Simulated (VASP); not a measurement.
# LiNbO3 (R3c) in VASP: a series of runs

LiNbO3 is run at these levels: LDA; tasks: single point.

Program: VASP 6.6.1. These are calculated values, not measurements. Logs are shortened: lines on timing, memory, paths and dates and some standing lists are left out, and cuts for length are marked.

**1. The cell of the first run**

The structure is trigonal, space group R3c (No. 161). Conventional cell: a = 5.036 Å, b = 5.036 Å, c = 14.742 Å, α = 90.00°, β = 90.00°, γ = 120.00°. Within 2.7 Å of Li (site symmetry 3) lie 6 O at 2.01 to 2.29 Å. Within 2.5 Å of Nb (site symmetry 3) lie 6 O at 1.90 to 2.15 Å. O (site symmetry 1) has 2 Nb at 1.90 to 2.15 Å and 2 Li at 2.01 to 2.29 Å within 2.5 Å.

**2. Single point, LDA (10.79 Å³/atom)**

INCAR

```
ALGO = Normal ; EDIFF = 1E-6
ENCUT = 750 ; GGA_COMPAT = F
ISIF = 2 ; ISMEAR = 0
LASPH = T ; LCHARG = F
LREAL = F ; LWAVE = F
NBANDS = 45 ; NELM = 120
PREC = Accurate ; SIGMA = 0.05
```

KPOINTS

```
k-points
0
Gamma
  6 6 6
```

POSCAR

```
LiNbO3
1.0
    2.5180449135      1.4537939087      4.9138807139
   -2.5180449135      1.4537939087      4.9138807139
    0.0000000000     -2.9075878173      4.9138807139
Li Nb O
2 2 6
Direct
    0.2820532489      0.2820532489      0.2820532489
    0.7820532489      0.7820532489      0.7820532489
    0.9985425380      0.9985425380      0.9985425380
    0.4985425380      0.4985425380      0.4985425380
    0.1062571809      0.3667678423      0.7180491900
    0.7180491900      0.1062571809      0.3667678423
    0.3667678423      0.7180491900      0.1062571809
    0.2180491900      0.8667678423      0.6062571809
    0.8667678423      0.6062571809      0.2180491900
    0.6062571809      0.2180491900      0.8667678423
```

Potentials or basis: VASP PAW LDA potentials, release 64 (Li_sv, Nb_sv, O).

Run with:

```console
$ cat potpaw_LDA.64/Li_sv/POTCAR potpaw_LDA.64/Nb_sv/POTCAR potpaw_LDA.64/O/POTCAR > POTCAR
$ mpirun -np 1 vasp_std > vasp.out
```

OUTCAR:

```text
EDIFF = 1E-6
   ENCUT = 750
   ISIF = 2
   ISMEAR = 0
   LASPH = T
   LREAL = F
   NELM = 120
   PREC = Accurate

 ion  position               nearest neighbor table
   1  0.282  0.282  0.282-   9 2.01  10 2.01   8 2.01
   2  0.782  0.782  0.782-   5 2.01   6 2.01   7 2.01
   3  0.999  0.999  0.999-   7 1.90   6 1.90   5 1.90  10 2.15   8 2.15   9 2.15
   4  0.499  0.499  0.499-   8 1.90  10 1.90   9 1.90   6 2.15   7 2.15   5 2.15
   5  0.106  0.367  0.718-   3 1.90   2 2.01   4 2.15
   6  0.718  0.106  0.367-   3 1.90   2 2.01   4 2.15
   7  0.367  0.718  0.106-   3 1.90   2 2.01   4 2.15
   8  0.218  0.867  0.606-   4 1.90   1 2.01   3 2.15
   9  0.867  0.606  0.218-   4 1.90   1 2.01   3 2.15
  10  0.606  0.218  0.867-   4 1.90   1 2.01   3 2.15

  LATTYP: Found a trigonal (rhomboedric) cell.
 ALAT       =     5.7096664163
 COS(alpha) =     0.6110126583

  Lattice vectors:

 A1 = (   2.5180449135,   1.4537939087,   4.9138807139)
 A2 = (  -2.5180449135,   1.4537939087,   4.9138807139)
 A3 = (   0.0000000000,  -2.9075878173,   4.9138807139)

Analysis of symmetry for initial positions (statically):
=====================================================================
 Subroutine PRICEL returns:
 Original cell was already a primitive cell.

 Routine SETGRP: Setting up the symmetry group for a
 trigonal (rhombohedral) supercell.

 Subroutine GETGRP returns: Found  6 space group operations
 (whereof  3 operations were pure point group operations)
 out of a pool of 12 trial point group operations.

The static configuration has the point symmetry C_3 .
 The point group associated with its full space group is C_3v.

Analysis of symmetry for dynamics (positions and initial velocities):
=====================================================================
 Subroutine PRICEL returns:
 Original cell was already a primitive cell.

 Routine SETGRP: Setting up the symmetry group for a
 trigonal (rhombohedral) supercell.

 Subroutine GETGRP returns: Found  6 space group operations
 (whereof  3 operations were pure point group operations)
 out of a pool of 12 trial point group operations.

The dynamic configuration has the point symmetry C_3 .
 The point group associated with its full space group is C_3v.

 Subroutine INISYM returns: Found  6 space group operations
 (whereof  3 operations are pure point group operations),
 and found     1 'primitive' translations

----------------------------------------------------------------------------------------

                                     Primitive cell

  volume of cell :     107.9300

  direct lattice vectors                    reciprocal lattice vectors
     2.518044913  1.453793909  4.913880714     0.198566752  0.114642568  0.067835048
    -2.518044913  1.453793909  4.913880714    -0.198566752  0.114642568  0.067835048
     0.000000000 -2.907587817  4.913880714     0.000000000 -0.229285135  0.067835048

  length of vectors
     5.709666416  5.709666416  5.709666416     0.239109320  0.239109320  0.239109320

  position of ions in fractional coordinates (direct lattice)
     0.282053249  0.282053249  0.282053249
     0.782053249  0.782053249  0.782053249
     0.998542538  0.998542538  0.998542538
     0.498542538  0.498542538  0.498542538
     0.106257181  0.366767842  0.718049190
     0.718049190  0.106257181  0.366767842
     0.366767842  0.718049190  0.106257181
     0.218049190  0.866767842  0.606257181
     0.866767842  0.606257181  0.218049190
     0.606257181  0.218049190  0.866767842

  ion indices of the primitive-cell ions
   primitive index   ion index
                 1           1
                 2           2
                 3           3
                 4           4
                 5           5
                 6           6
                 7           7
                 8           8
                 9           9
                10          10

----------------------------------------------------------------------------------------

 KPOINTS: k-points

Automatic generation of k-mesh.
 Grid dimensions read from file:
 generate k-points for:    6    6    6

 Generating k-lattice:

  Cartesian coordinates                     Fractional coordinates (reciprocal lattice)
     0.033094459  0.019107095  0.011305841     0.166666667 -0.000000000 -0.000000000
    -0.033094459  0.019107095  0.011305841    -0.000000000  0.166666667 -0.000000000
     0.000000000 -0.038214189  0.011305841    -0.000000000 -0.000000000  0.166666667

  Length of vectors
     0.039851553  0.039851553  0.039851553

  Shift w.r.t. Gamma in fractional coordinates (k-lattice)
     0.000000000  0.000000000  0.000000000

 Subroutine IBZKPT returns following result:
 ===========================================

 Found     32 irreducible k-points:

 Following reciprocal coordinates:
            Coordinates               Weight
  0.000000  0.000000  0.000000      1.000000
  0.166667 -0.000000 -0.000000      6.000000
  0.333333 -0.000000  0.000000      6.000000
  0.500000 -0.000000 -0.000000      3.000000
  0.166667  0.166667 -0.000000      6.000000
  0.333333  0.166667 -0.000000     12.000000
[... 16 lines left out ...]
  0.500000  0.500000  0.166667      6.000000
 -0.333333  0.500000  0.166667     12.000000
 [... further k-points ...]
   k-points           NKPTS =     32   k-points in BZ     NKDIM =     32   number of bands    NBANDS=     45
   number of dos      NEDOS =    301   number of ions     NIONS =     10
   total plane-waves  NPLWV = 157464
   dimension x,y,z NGX =    54 NGY =   54 NGZ =   54
   dimension x,y,z NGXF=   108 NGYF=  108 NGZF=  108
   ions per type =               2   2   6
   NGX,Y,Z   is equivalent  to a cutoff of  15.72, 15.72, 15.72 a.u.
   NGXF,Y,Z  is equivalent  to a cutoff of  31.45, 31.45, 31.45 a.u.
 SYSTEM =  unknown system
   PREC   = accura    normal or accurate (medium, high low for compatibility)
   ISTART =      0    job   : 0-new  1-cont  2-samecut
   ICHARG =      2    charge: 1-file 2-atom 10-const
   ISPIN  =      1    spin polarized calculation?
   LNONCOLLINEAR =      F non collinear calculations
   LSORBIT =      F    spin-orbit coupling
   LASPH  =      T    aspherical Exc in radial PAW
   ENCUT  =  750.0 eV  55.12 Ry    7.42 a.u.  12.75 12.75 12.75*2*pi/ulx,y,z
   NELM   =    120;   NELMIN=  2; NELMDL= -5     # of ELM steps
   EDIFF  = 0.1E-05   stopping-criterion for ELM
   LREAL  =      F    real-space projection
   EDIFFG = 0.1E-04   stopping-criterion for IOM
   NSW    =      0    number of steps for IOM
   IBRION =     -1    ionic relax: 0-MD 1-quasi-New 2-CG
   NFREE  =      0    steps in history (QN), initial steepest desc. (CG)
   ISIF   =      2    stress and relaxation
   ISYM   =      2    0-nonsym 1-usesym 2-fastsym
   POTIM  = 0.5000    time-step for ionic-motion
   TEBEG  =    0.0;   TEEND  =   0.0 temperature during run
   PSTRESS=    0.0 pullay stress
   NELECT =      68.0000    total number of electrons
   NUPDOWN=      -1.0000    fix difference up-down
   EMIN   =  10.00;   EMAX   =-10.00  energy-range for DOS
   EFERMI =   0.00;   METHOD = LEGACY
   ISMEAR =     0;   SIGMA  =   0.05  broadening in eV -4-tet -1-fermi 0-gaus
   EFERMI_NEDOS =   21; number of points for ismear=-14 and -15
   IALGO  =     38    algorithm
   IMIX   =      4    mixing-type and parameters
     AMIX     =   0.40;   BMIX     =  1.00
     AMIX_MAG =   1.60;   BMIX_MAG =  1.00
  volume/ion in A,a.u.               =      10.79        72.83
  Fermi-wavevector in a.u.,A,eV,Ry     =   1.403450  2.652137 26.799029  1.969673
  Thomas-Fermi vector in A             =   2.526111
   LORBIT       =      0    0 simple, 1 ext, 2 COOP (PROOUT), +10 PAW based schemes
   GGA     = CA    functional components
   LHFCALC =     F    Hartree Fock is set to
   AEXX    =    0.0000 exact exchange contribution
   IVDW    =     0    specifies the selected vdW correction
   LEPSILON=     F    determine dielectric tensor
   LRPA    =     F    only Hartree local field effects (RPA)
 non-spin polarized calculation
 Gauss-broadening in eV      SIGMA  =   0.05
  energy-cutoff  :      750.00
  volume of cell :      107.93
 maximum number of plane-waves:      5074
 NGX is ok and might be reduce to    54

 number of electron      68.0000002 magnetization

 Free energy of the ion-electron system (eV)
  ---------------------------------------------------
  ext. energy  EPLUGINS =         0.00000000
  ---------------------------------------------------
  free energy    TOTEN  =       -87.19156616 eV

  energy without entropy =      -87.19156616  energy(sigma->0) =      -87.19156616

 E-fermi :   3.4571     XC(G=0): -11.2708

 val. band max:        3.2385997070   @ k =   0.0000   0.0000   0.0000
 cond. band min:       6.3716095468   @ k =   0.0000   0.0000   0.0000
 fundamental gap:      3.1330098398
 Fermi energy:         3.4571134556

 k-point     1 :       0.0000    0.0000    0.0000
  band No.  band energies     occupation
      1     -50.8537      2.00000
      2     -50.8406      2.00000
      3     -38.1844      2.00000
      4     -38.1815      2.00000
      5     -27.2763      2.00000
      6     -27.2763      2.00000
[... 37 lines left out ...]
     44      12.6733      0.00000
     45      12.6779      0.00000

 k-point     2 :       0.1667   -0.0000   -0.0000
  band No.  band energies     occupation
      1     -50.8528      2.00000
      2     -50.8414      2.00000
      3     -38.1843      2.00000
      4     -38.1817      2.00000
      5     -27.2697      2.00000
      6     -27.2684      2.00000
[... 37 lines left out ...]
     44      12.5687      0.00000
     45      12.6193      0.00000

 k-point     3 :       0.3333   -0.0000    0.0000
  band No.  band energies     occupation
      1     -50.8504      2.00000
      2     -50.8438      2.00000
      3     -38.1838      2.00000
      4     -38.1823      2.00000
      5     -27.2500      2.00000
      6     -27.2464      2.00000
[... 37 lines left out ...]
     44      12.3501      0.00000
     45      12.4170      0.00000

 k-point     4 :       0.5000   -0.0000   -0.0000
  band No.  band energies     occupation
      1     -50.8470      2.00000
      2     -50.8470      2.00000
      3     -38.1831      2.00000
      4     -38.1831      2.00000
      5     -27.2197      2.00000
      6     -27.2197      2.00000
[... 901 lines left out ...]
     44      12.3812      0.00000
     45      12.6237      0.00000

 k-point    23 :       0.5000    0.5000    0.1667
  band No.  band energies     occupation
      1     -50.8490      2.00000
      2     -50.8452      2.00000
      3     -38.1835      2.00000
      4     -38.1826      2.00000
      5     -27.2769      2.00000
      6     -27.2707      2.00000
[... 37 lines left out ...]
     44      12.3612      0.00000
     45      12.8919      0.00000

 k-point    24 :      -0.3333    0.5000    0.1667
  band No.  band energies     occupation
      1     -50.8481      2.00000
      2     -50.8459      2.00000
      3     -38.1834      2.00000
      4     -38.1828      2.00000
      5     -27.2809      2.00000
      6     -27.2790      2.00000
[... 37 lines left out ...]
     44      12.2834      0.00000
     45      13.3751      0.00000

 [... further k-points ...]

------------------------ aborting loop because EDIFF is reached ----------------------------------------

  FORCE on cell =-STRESS in cart. coord.  units (eV):
  Direction    XX          YY          ZZ          XY          YZ          ZX
  --------------------------------------------------------------------------------------
  -------------------------------------------------------------------------------------
  Total       -4.9888385     -4.9888385    -13.4652156      0.0000000     -0.0000000      0.0000000
  in kB      -74.0572957    -74.0572957   -199.8856964      0.0000000     -0.0000000      0.0000000
  external PRESSURE =    -116.0000959 kB  Pullay stress =       0.0000000 kB

 VOLUME and BASIS-vectors are now :
 -----------------------------------------------------------------------------
  energy-cutoff  :      750.00
  volume of cell :      107.93
      direct lattice vectors                 reciprocal lattice vectors
     2.518044913  1.453793909  4.913880714     0.198566752  0.114642568  0.067835048
    -2.518044913  1.453793909  4.913880714    -0.198566752  0.114642568  0.067835048
     0.000000000 -2.907587817  4.913880714     0.000000000 -0.229285135  0.067835048

 POSITION                                       TOTAL-FORCE (eV/Angst)
 -----------------------------------------------------------------------------------
      0.00000      0.00000      4.15793         0.000000      0.000000      0.049365
      0.00000      0.00000     11.52875         0.000000      0.000000      0.049365
      0.00000      0.00000     14.72016         0.000000      0.000000      0.467404
      0.00000      0.00000      7.34934         0.000000      0.000000      0.467404
     -0.65598     -1.40011      5.85280         0.314061     -0.441519     -0.172256
      1.54052      0.13196      5.85280         0.225336      0.492745     -0.172256
     -0.88454      1.26815      5.85280        -0.539397     -0.051226     -0.172256
     -1.63350     -0.18565      8.30974         0.539397     -0.051226     -0.172256
      0.65598      1.50748      8.30974        -0.314061     -0.441519     -0.172256
      0.97753     -1.32183      8.30974        -0.225336      0.492745     -0.172256
 -----------------------------------------------------------------------------------
    total drift:                                0.000000      0.000000     -0.000286

  FREE ENERGIE OF THE ION-ELECTRON SYSTEM (eV)
  ---------------------------------------------------
  free  energy   TOTEN  =       -87.1915661644 eV

  energy  without entropy=      -87.1915661644  energy(sigma->0) =      -87.19156616
```

It took 12 min on 1 thread of Oxide Virtual Turin-like, shared host; peak memory 0.4 GiB.

What came out:

```yaml
Free_energy: -87.1916 eV
Pressure: -11.6 GPa
Largest_force: 0.569 eV/Å
Band_gap_on_the_k_mesh: 3.13 eV
```

Forces on the atoms (eV/Å):
```
Li   0.000  0.000  0.049
Li   0.000  0.000  0.049
Nb   0.000  0.000  0.467
Nb   0.000  0.000  0.467
O    0.314 -0.442 -0.172
O    0.225  0.493 -0.172
O   -0.539 -0.051 -0.172
O    0.539 -0.051 -0.172
O   -0.314 -0.442 -0.172
O   -0.225  0.493 -0.172
```

Stress tensor (GPa, compression positive):
```
 -7.41   0.00   0.00
  0.00  -7.41   0.00
  0.00   0.00 -19.99
```

Levels at points of the mesh, in eV from the valence-band top:
| k point | band 30 | band 31 | band 32 | band 33 | band 34 | band 35 | band 36 | band 37 | band 38 | band 39 |
| --- | --- | --- | --- | --- | --- | --- | --- | --- | --- | --- |
| (0.00, 0.00, 0.00) | -0.70 | -0.61 | -0.61 | 0.00 | 0.00 | 3.13 | 3.13 | 3.81 | 4.73 | 4.73 |
| (0.50, 0.00, 0.00) | -0.64 | -0.43 | -0.43 | -0.26 | -0.26 | 3.52 | 3.52 | 4.34 | 4.34 | 4.52 |
| (0.50, 0.50, 0.00) | -1.08 | -0.76 | -0.75 | -0.49 | -0.23 | 3.24 | 3.70 | 4.14 | 4.23 | 4.82 |
| (0.50, 0.50, 0.50) | -0.82 | -0.25 | -0.25 | -0.25 | -0.25 | 4.44 | 4.44 | 4.44 | 4.44 | 4.46 |

Caveat: the stress differs along the axes, from -20 to -7 GPa.

**3. Single point, LDA (10.79 Å³/atom)**

INCAR

```
PREC = Accurate
ENCUT = 750
EDIFF = 1E-6
ISMEAR = 0
SIGMA = 0.05
LREAL = F
LASPH = T
NELM = 120
ALGO = Normal
ISIF = 2
LWAVE = F
LCHARG = F
NBANDS = 45
GGA_COMPAT = F
```

KPOINTS

```
Automatic mesh
0
Gamma
  6 6 6
```

POSCAR, as its differences from that of step 2:

```diff
@@ -2,5 +2,5 @@
 1.0
-    2.5180449135      1.4537939087      4.9138807139
-   -2.5180449135      1.4537939087      4.9138807139
-    0.0000000000     -2.9075878173      4.9138807139
+    2.6280468568      1.5173035602      4.5111300312
+   -2.6280468568      1.5173035602      4.5111300312
+    0.0000000000     -3.0346071204      4.5111300312
 Li Nb O
```

Potentials or basis: VASP PAW LDA potentials, release 64 (Li_sv, Nb_sv, O).

Run with:

```console
$ cat potpaw_LDA.64/Li_sv/POTCAR potpaw_LDA.64/Nb_sv/POTCAR potpaw_LDA.64/O/POTCAR > POTCAR
$ mpirun -np 1 vasp_std > vasp.out
```

Run time: 10 min. Hardware: 1 thread of Oxide Virtual Turin-like, shared host; peak memory 0.38 GiB.

The run converged. Its results:

```yaml
Free_energy: -87.2695 eV
Pressure: -13.5 GPa
Largest_force: 0.806 eV/Å
Band_gap_on_the_k_mesh: 3.20 eV (least direct gap 3.27 eV)
```

Forces on the atoms (eV/Å):
```
Li   0.000  0.000 -0.092
Li   0.000  0.000 -0.092
Nb   0.000  0.000  0.376
Nb   0.000  0.000  0.376
O    0.657 -0.457 -0.095
O    0.067  0.797 -0.095
O   -0.724 -0.341 -0.095
O    0.724 -0.341 -0.095
O   -0.657 -0.457 -0.095
O   -0.067  0.797 -0.095
```

Stress tensor (GPa, compression positive):
```
-16.72   0.00   0.00
  0.00 -16.72   0.00
  0.00   0.00  -6.98
```

Levels at points of the mesh, in eV from the valence-band top:
```csv
k point,band 31,band 32,band 33,band 34,band 35,band 36,band 37,band 38
"(0.00, 0.00, 0.00)",-0.52,-0.30,-0.03,-0.03,3.24,3.24,3.46,4.70
"(0.50, 0.00, 0.00)",-0.24,-0.24,-0.13,-0.13,3.61,3.61,4.34,4.34
"(0.50, 0.50, 0.00)",-0.72,-0.46,-0.44,-0.23,3.26,3.73,4.15,4.34
"(0.50, 0.50, 0.50)",-0.32,-0.32,-0.32,-0.32,4.17,4.17,4.48,4.48
```

Caveat: the stress differs along the axes, from -17 to -7 GPa. Expect the measured gap to be larger: semilocal functionals such as LDA lack the derivative discontinuity.

(Part 1 of 2 ends here.)
